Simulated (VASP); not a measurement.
A run of VASP 6.6.1 is set up as follows.

File INCAR:

```
PREC     = Accurate       # precision mode
ENCUT    = 520            # plane-wave cutoff, eV
EDIFF    = 1E-6           # SCF threshold, eV
ISMEAR   = 0              # smearing method
SIGMA    = 0.1            # smearing width, eV
LREAL    = False          # projectors in reciprocal space
LASPH    = True           # aspherical terms in the spheres
NELM     = 150            # most SCF steps
ALGO     = Normal         # electronic algorithm
ISIF     = 2              # what is computed and relaxed
LWAVE    = False          # write WAVECAR
LCHARG   = True           # write CHGCAR
ISPIN    = 2              # spin polarisation
MAGMOM   = 2.56 2.74 2.67 2.6 0.32 0.4 0.41 0.36 2 # initial moments
LORBIT   = 11             # projections on sites
LMAXMIX  = 4              # l up to which the mixer works
LDIPOL   = True         
IDIPOL   = 3            
DIPOL    = 0.5 0.5 0.482
GGA      = PS             # functional
LVHAR    = True         
LVACPOTAV= True         
NBANDS   = 47             # bands
KPAR     = 4
```

The input KPOINTS:

```
Automatic mesh
0
Gamma
  10 10 1
```

Contents of POSCAR:

```
Co4O5
1.0
    2.9464519461      0.0000000000      0.0000000000
    0.0000000000      2.9464519461      0.0000000000
    0.0000000000      0.0000000000     25.2503684546
Co O
4 5
Direct
    0.5000000000      0.5000000000      0.3366287512
    0.0000000000      0.0000000000      0.4191406621
    0.5000000000      0.5000000000      0.5109491782
    0.0000000000      0.0000000000      0.5819236396
    0.0000000000      0.0000000000      0.3366287512
    0.5000000000      0.5000000000      0.4191406621
    0.0000000000      0.0000000000      0.5013158959
    0.5000000000      0.5000000000      0.5909722610
    0.7500000000      1.0000000000      0.6434594731
```

Potentials or basis: VASP PAW PBE potentials, release 64 (Co, O).

Command:

```sh
$ cat potpaw_PBE.64/Co/POTCAR potpaw_PBE.64/O/POTCAR > POTCAR
$ mpirun -np 4 vasp_std > vasp.out
```

Task: Estimate the net moment.

Result: 11.18 μB per cell.

Task: What does it give for the largest force?

Result: 3.301 eV/Å.

Task: Estimate the site moments.

Result: Co +2.42, +2.50, +2.48, +1.39; O +0.26, +0.32, +0.29, +0.24, +0.86 μB.

Forces on the atoms (eV/Å):
```
Co   0.007  0.000  0.659
Co  -0.008  0.000 -0.043
Co  -0.164  0.000 -0.205
Co  -0.830  0.000  2.803
O    0.003  0.000 -0.408
O    0.024  0.000 -0.014
O    0.239  0.000 -0.039
O   -1.608  0.000 -2.883
O    2.337  0.000  0.131
```

Caveat: the PAW data sets were made with another functional, which shifts forces and pressure a little.

Timing: the PBEsol single point behind this (9 atoms in its input) took 14 min of wall time on 4 MPI ranks of AMD EPYC 7R43 (Zen 3). The host was shared, so the time is rough.
